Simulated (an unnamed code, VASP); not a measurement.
## One calculation of GaN, two programs

Contents of INCAR:

```
PREC     = Accurate       # precision mode
ENCUT    = 520            # plane-wave cutoff, eV
EDIFF    = 1E-7           # SCF threshold, eV
ISMEAR   = 0              # smearing method
SIGMA    = 0.01           # smearing width, eV
LREAL    = False          # projectors in reciprocal space
LASPH    = True           # aspherical terms in the spheres
NELM     = 150            # most SCF steps
ALGO     = Normal         # electronic algorithm
ISIF     = 2              # what is computed and relaxed
LWAVE    = False          # write WAVECAR
LCHARG   = True           # write CHGCAR
LNONCOLLINEAR= True           # non-collinear magnetism
MAGMOM   = 0 0 0 0 0 0 0 0 0 0 0 0 # initial moments
LORBIT   = 11             # projections on sites
LSORBIT  = True           # spin-orbit coupling
GGA_COMPAT= False        
LORBMOM  = True         
GGA      = PS             # functional
LVHAR    = True         
NBANDS   = 50             # bands
```

The input KPOINTS:

```
regular mesh
0
Gamma
  8 8 4
```

The input POSCAR:

```
GaN
1.0
    3.1321802457      0.0000000000      0.0000000000
   -1.5660901228      2.7125476620      0.0000000000
    0.0000000000      0.0000000000      5.1039000636
Ga N
2 2
Direct
    0.3333333333      0.6666666667     -0.0007207688
    0.6666666667      0.3333333333      0.4992792312
    0.3333333333      0.6666666667      0.3757207688
    0.6666666667      0.3333333333      0.8757207688
```

Input for the unnamed code:

```yaml
crystal:
  lattice:
    - [3.13218024569, 0.0, 0.0]
    - [-1.56609012284, 2.712547662, 0.0]
    - [0.0, 0.0, 5.10390006359]
  atoms:
    - { symbol: Ga, position: [0.333333333333, 0.666666666667, -0.000720768803] }
    - { symbol: Ga, position: [0.666666666667, 0.333333333333, 0.499279231197] }
    - { symbol: "N", position: [0.333333333333, 0.666666666667, 0.375720768803] }
    - { symbol: "N", position: [0.666666666667, 0.333333333333, 0.875720768803] }
kpoints:
  mp_grid: { grid: [8, 8, 4] }
scf:
  occupations: { method: fixed }
  convergence: { dr2_threshold: 1.0e-10 }
hamiltonian:
  xc: pbesol
  pseudopotentials: { kind: all_electron, lapw: { basis_error: 0.0005 } }
magnetization:
  noncollinear: true
  spin_orbit: true
output:
  forces: true
  stress: true
  eigenstates:
    kpoints:
      - [0.0, 0.0, 0.0]
      - [0.0, 0.0, -0.5]
      - [-0.5, 0.0, 0.0]
      - [-0.5, 0.5, 0.0]
      - [0.0, -0.5, 0.0]
      - [-0.5, 0.0, -0.5]
      - [-0.5, 0.5, -0.5]
      - [0.0, -0.5, -0.5]
  eigenvalues: true
```

Alike in both runs: task single point; functional PBEsol; k mesh 8 × 8 × 4; non-collinear spin, spin-orbit coupling.

```csv
,VASP,unnamed code
version,VASP 6.6.1,unnamed code
potentials or method,"VASP PAW PBE potentials, release 64 (Ga_d, N), cutoff 520 eV",all-electron LAPW
occupations,"gaussian, width 0.01 eV",fixed
```

|  | VASP | unnamed code | unnamed code less VASP |
| --- | --- | --- | --- |
| pressure (GPa) | 9.7 | 10.0 | +0.24 |

VASP's potentials were made for PBE, not for PBEsol. The unnamed code ran all-electron here, and VASP with PAW potentials.

Run times:

|  | unnamed code | VASP |
| --- | --- | --- |
| wall time | 151 s | not given |
| run on | 2 threads | 1 core |
| processor | Arm Neoverse V1 | Intel Xeon 8259CL |
| launch command | `dft run input.yaml --threads 2 --pin off --max-ram 5120MiB --backend cpu --events-out ev --progress --plain --runs-dir out` | `mpirun -np 1 vasp_ncl > vasp.out` |

Each time is that of a single run on a host shared with other jobs, which can slow it. A time includes anything else that the run computed. The unnamed code was a development build. These times show the scale of the cost.
